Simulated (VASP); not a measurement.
Here is a VASP 6.6.1 calculation.

The input INCAR:

```
SYSTEM = Ge
PREC = Accurate
ENCUT = 410
EDIFF = 1E-6
ISMEAR = 0
SIGMA = 0.1
LREAL = .FALSE.
LASPH = .TRUE.
NELM = 120
ALGO = Normal
ISIF = 2
LWAVE = .FALSE.
LCHARG = .FALSE.
LDIPOL = .TRUE.
IDIPOL = 3
DIPOL = 0.5 0.5 0.500
GGA = CA
NBANDS = 21
GGA_COMPAT = .FALSE.
NELMDL = -8
```

KPOINTS

```
Automatic mesh
0
G
  12 12 1
  0 0 0
```

File POSCAR:

```
Ge
1.0
    3.9580000000      0.0000000000      0.0000000000
   -1.9790000000      3.4277285482      0.0000000000
    0.0000000000      0.0000000000     28.0000000000
Ge
2
Direct
    0.3333333333      0.6666666667      0.5000000000
    0.6666666667      0.3333333333      0.5000000000
```

Potentials or basis: VASP PAW LDA potentials, release 64 (Ge_d).

Command:

```sh
$ cat potpaw_LDA.64/Ge_d/POTCAR > POTCAR
$ mpirun -np 1 vasp_std > vasp.out
```

(1) Estimate the band gap on the k mesh.

## Answers

(1) zero (bands 14 and 15 overlap by 0.64 eV).

Time and hardware: the LDA single point behind this (2 atoms in its input) needed 94 s of wall time on one MPI rank of Intel Xeon 8481C. The host was shared with other jobs.
